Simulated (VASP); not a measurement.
# CsGaCl2 (P1) in VASP: single point with PBE

Aim: the single point of CsGaCl2 with PBE.

All numbers are computed with VASP 6.6.1; they aren't measurements. Logs are shortened: lines on timing, memory, paths and dates and some standing lists are left out, and cuts for length are marked.

## Step 1: The cell of the first run

The typed cell holds 8 atoms: a = 5.037 Å, b = 5.093 Å, c = 15.199 Å, α = 92.79°, β = 94.13°, γ = 115.48°.

## Step 2: Single point, PBE

Input file INCAR:

```
  PREC = Accurate
  ENCUT = 520
  EDIFF = 1E-6
  ISMEAR = 0
  SIGMA = 0.1
  LREAL = F
  LASPH = T
  NELM = 100
  ALGO = Normal
  ISIF = 2
  LWAVE = F
  LCHARG = F
  GGA = PE
  NBANDS = 46
```

Input file KPOINTS:

```
Automatic mesh
0
Gamma
  4 4 1
```

Input file POSCAR:

```
CsGaCl2
1.0
    5.0373240141      0.0000000000      0.0000000000
   -2.1911893957      4.5979181512      0.0000000000
   -1.0934455569     -1.3409128363     15.1006643114
Cs Ga Cl
2 2 4
Direct
    0.2524253918      0.0048235127      0.7498813836
    0.7455287049      0.9931674193      0.2499966437
    0.7311396367      0.3496992470      0.5122550282
    0.7736076051      0.6557457565      0.9881235580
    0.5560472981      0.6203771465      0.6237668022
    0.0496867839      0.6005777317      0.1255090452
    0.9490926482      0.3896626619      0.8757113768
    0.4424719314      0.3859465244      0.3747561623
```

Potentials or basis: VASP PAW PBE potentials, release 64 (Cs_sv, Ga_d, Cl).

Launch:

```bash
$ cat potpaw_PBE.64/Cs_sv/POTCAR potpaw_PBE.64/Ga_d/POTCAR potpaw_PBE.64/Cl/POTCAR > POTCAR
$ mpirun -np 1 vasp_std > vasp.out
```

OUTCAR:

```text
PREC = Accurate
   ENCUT = 520
   EDIFF = 1E-6
   ISMEAR = 0
   LREAL = F
   LASPH = T
   NELM = 100
   ISIF = 2
   GGA = PE

 ion  position               nearest neighbor table
   1  0.252  0.005  0.750-
   2  0.746  0.993  0.250-
   3  0.731  0.350  0.512-   8 2.52   5 2.57
   4  0.774  0.656  0.988-   6 2.52   7 2.56
   5  0.556  0.620  0.624-   3 2.57
   6  0.050  0.601  0.126-   4 2.52
   7  0.949  0.390  0.876-   4 2.56
   8  0.442  0.386  0.375-   3 2.52

  LATTYP: Found a triclinic cell.
 ALAT       =     5.4075256441
 B/A-ratio  =     0.9315395517
 C/A-ratio  =     2.8107984861
 COS(alpha) =     0.0719397403
 COS(beta)  =     0.1128766497
 COS(gamma) =     0.5263284551

  Lattice vectors:

 A1 = (   2.8461346184,   4.5979181512,   0.0000000000)
 A2 = (   5.0373240141,   0.0000000000,   0.0000000000)
 A3 = (   1.0934455569,   1.3409128363, -15.1006643114)

Analysis of symmetry for initial positions (statically):
=====================================================================
 Subroutine PRICEL returns:
 Original cell was already a primitive cell.

 Routine SETGRP: Setting up the symmetry group for a
 triclinic supercell.

 Subroutine GETGRP returns: Found  1 space group operations
 (whereof  1 operations were pure point group operations)
 out of a pool of  2 trial point group operations.

The static configuration has the point symmetry C_1 .

Analysis of symmetry for dynamics (positions and initial velocities):
=====================================================================
 Subroutine PRICEL returns:
 Original cell was already a primitive cell.

 Routine SETGRP: Setting up the symmetry group for a
 triclinic supercell.

 Subroutine GETGRP returns: Found  1 space group operations
 (whereof  1 operations were pure point group operations)
 out of a pool of  2 trial point group operations.

The dynamic configuration has the point symmetry C_1 .

 Subroutine INISYM returns: Found  1 space group operations
 (whereof  1 operations are pure point group operations),
 and found     1 'primitive' translations

----------------------------------------------------------------------------------------

[... 90 lines left out ...]
   LREAL  =      F    real-space projection
   EDIFFG = 0.1E-04   stopping-criterion for IOM
   NSW    =      0    number of steps for IOM
   IBRION =     -1    ionic relax: 0-MD 1-quasi-New 2-CG
   NFREE  =      0    steps in history (QN), initial steepest desc. (CG)
   ISIF   =      2    stress and relaxation
   ISYM   =      2    0-nonsym 1-usesym 2-fastsym
   POTIM  = 0.5000    time-step for ionic-motion
   TEBEG  =    0.0;   TEEND  =   0.0 temperature during run
   PSTRESS=    0.0 pullay stress
   NELECT =      72.0000    total number of electrons
   NUPDOWN=      -1.0000    fix difference up-down
   EMIN   =  10.00;   EMAX   =-10.00  energy-range for DOS
   EFERMI =   0.00;   METHOD = LEGACY
   ISMEAR =     0;   SIGMA  =   0.10  broadening in eV -4-tet -1-fermi 0-gaus
   EFERMI_NEDOS =   21; number of points for ismear=-14 and -15
   IALGO  =     38    algorithm
   IMIX   =      4    mixing-type and parameters
     AMIX     =   0.40;   BMIX     =  1.00
     AMIX_MAG =   1.60;   BMIX_MAG =  1.00
  volume/ion in A,a.u.               =      43.72       295.03
  Fermi-wavevector in a.u.,A,eV,Ry     =   0.966644  1.826692 12.713295  0.934401
  Thomas-Fermi vector in A             =   2.096463
   LORBIT       =      0    0 simple, 1 ext, 2 COOP (PROOUT), +10 PAW based schemes
   GGA     = PE    functional components
   LHFCALC =     F    Hartree Fock is set to
   AEXX    =    0.0000 exact exchange contribution
   IVDW    =     0    specifies the selected vdW correction
   LEPSILON=     F    determine dielectric tensor
   LRPA    =     F    only Hartree local field effects (RPA)
 non-spin polarized calculation
 Gauss-broadening in eV      SIGMA  =   0.10
  energy-cutoff  :      520.00
  volume of cell :      349.75
 maximum number of plane-waves:      9448
 NGX is ok and might be reduce to    40
   NGX = 19   NGY = 19   NGZ = 57

 number of electron      71.9999998 magnetization

 Free energy of the ion-electron system (eV)
  ---------------------------------------------------
  ext. energy  EPLUGINS =         0.00000000
  ---------------------------------------------------
  free energy    TOTEN  =       -25.31080088 eV

  energy without entropy =      -25.31080088  energy(sigma->0) =      -25.31080088

 E-fermi :  -0.5708     XC(G=0):  -6.7504

 val. band max:       -1.0361720040   @ k =   0.5000   0.5000  -0.0000
 cond. band min:       2.1532960868   @ k =   0.5000  -0.0000  -0.0000
 fundamental gap:      3.1894680907
 Fermi energy:        -0.5707697210

 k-point     1 :       0.0000    0.0000    0.0000
  band No.  band energies     occupation
      1     -21.2614      2.00000
      2     -21.1593      2.00000
      3     -14.6872      2.00000
      4     -14.6781      2.00000
      5     -14.6621      2.00000
      6     -14.6437      2.00000
[... 479 lines left out ...]
     45       5.5680      0.00000
     46       5.9352      0.00000

------------------------ aborting loop because EDIFF is reached ----------------------------------------

  FORCE on cell =-STRESS in cart. coord.  units (eV):
  Direction    XX          YY          ZZ          XY          YZ          ZX
  --------------------------------------------------------------------------------------
  -------------------------------------------------------------------------------------
  Total        0.0237915     -0.0233175      0.0747348      0.0637350     -0.0606738     -0.0006231
  in kB        0.1089873     -0.1068157      0.3423547      0.2919653     -0.2779421     -0.0028542
  external PRESSURE =       0.1148421 kB  Pullay stress =       0.0000000 kB

 VOLUME and BASIS-vectors are now :
 -----------------------------------------------------------------------------
  energy-cutoff  :      520.00
  volume of cell :      349.75
      direct lattice vectors                 reciprocal lattice vectors
     5.037324014  0.000000000  0.000000000     0.198518102  0.094606025  0.022775632
    -2.191189396  4.597918151  0.000000000     0.000000000  0.217489735  0.019312712
    -1.093445557 -1.340912836 15.100664311     0.000000000  0.000000000  0.066222252

 POSITION                                       TOTAL-FORCE (eV/Angst)
 -----------------------------------------------------------------------------------
      0.44102     -0.98335     11.32371        -0.000560     -0.000371     -0.003722
      1.30589      4.23128      3.77512         0.000068      0.000505      0.003448
      2.35661      0.92100      7.73539         0.017281     -0.011250      0.006148
      1.37959      1.69008     14.92132        -0.014039      0.011533     -0.001371
      0.75957      2.01603      9.41929        -0.009510      0.003720      0.005791
     -1.20293      2.59311      1.89527         0.012892     -0.007621      0.013784
      2.96952      0.61738     13.22382         0.009631     -0.004792     -0.004817
      0.97342      1.27204      5.65907        -0.015762      0.008275     -0.019261
 -----------------------------------------------------------------------------------
    total drift:                                0.000473      0.000038     -0.000115

  FREE ENERGIE OF THE ION-ELECTRON SYSTEM (eV)
  ---------------------------------------------------
  free  energy   TOTEN  =       -25.3108008827 eV

  energy  without entropy=      -25.3108008827  energy(sigma->0) =      -25.31080088
```

OSZICAR:

```text
N       E                     dE             d eps       ncg     rms          rms(c)
DAV:   1     0.682899865063E+03    0.68290E+03   -0.29756E+04   920   0.153E+03
DAV:   2     0.990815722046E+02   -0.58382E+03   -0.56083E+03  1160   0.356E+02
DAV:   3    -0.190869222092E+02   -0.11817E+03   -0.11650E+03  1070   0.155E+02
DAV:   4    -0.267803992702E+02   -0.76935E+01   -0.76589E+01  1248   0.437E+01
DAV:   5    -0.269500462479E+02   -0.16965E+00   -0.16941E+00  1184   0.617E+00    0.662E+00
DAV:   6    -0.253717677764E+02    0.15783E+01   -0.28805E+00  1372   0.793E+00    0.427E+00
DAV:   7    -0.252652523320E+02    0.10652E+00   -0.10115E+00  1304   0.518E+00    0.240E+00
DAV:   8    -0.253008521045E+02   -0.35600E-01   -0.15814E-01  1190   0.385E+00    0.592E-01
DAV:   9    -0.253034213690E+02   -0.25693E-02   -0.44769E-02  1276   0.216E+00    0.271E-01
DAV:  10    -0.253071004077E+02   -0.36790E-02   -0.13226E-02  1098   0.440E-01    0.159E-01
DAV:  11    -0.253105676554E+02   -0.34672E-02   -0.29095E-03  1180   0.257E-01    0.324E-02
DAV:  12    -0.253107260309E+02   -0.15838E-03   -0.32388E-04  1226   0.146E-01    0.280E-02
DAV:  13    -0.253107852152E+02   -0.59184E-04   -0.64241E-05  1080   0.774E-02    0.968E-03
DAV:  14    -0.253107993418E+02   -0.14127E-04   -0.24485E-05  1066   0.255E-02    0.556E-03
DAV:  15    -0.253108004123E+02   -0.10705E-05   -0.21739E-06   838   0.106E-02    0.243E-03
DAV:  16    -0.253108008827E+02   -0.47038E-06   -0.87994E-07   728   0.916E-03
   1 F= -.25310801E+02 E0= -.25310801E+02  d E =-.165294E-11
```

It took 1.7 min on 1 thread of Intel Xeon 6975P-C (Granite Rapids), shared host; peak memory 0.52 GiB.

What came out:

```yaml
Free_energy: -25.3108 eV
Pressure: 0.0 GPa
Largest_force: 0.026 eV/Å
Band_gap_on_the_k_mesh: 3.19 eV, indirect (least direct gap 3.29 eV)
```

Forces in eV/Å, atoms in the order of the input:
```
Cs  -0.001  0.000 -0.004
Cs   0.000  0.001  0.003
Ga   0.017 -0.011  0.006
Ga  -0.014  0.012 -0.001
Cl  -0.010  0.004  0.006
Cl   0.013 -0.008  0.014
Cl   0.010 -0.005 -0.005
Cl  -0.016  0.008 -0.019
```

Caveat: spin-orbit coupling is left out, which moves the levels of the heavy elements.
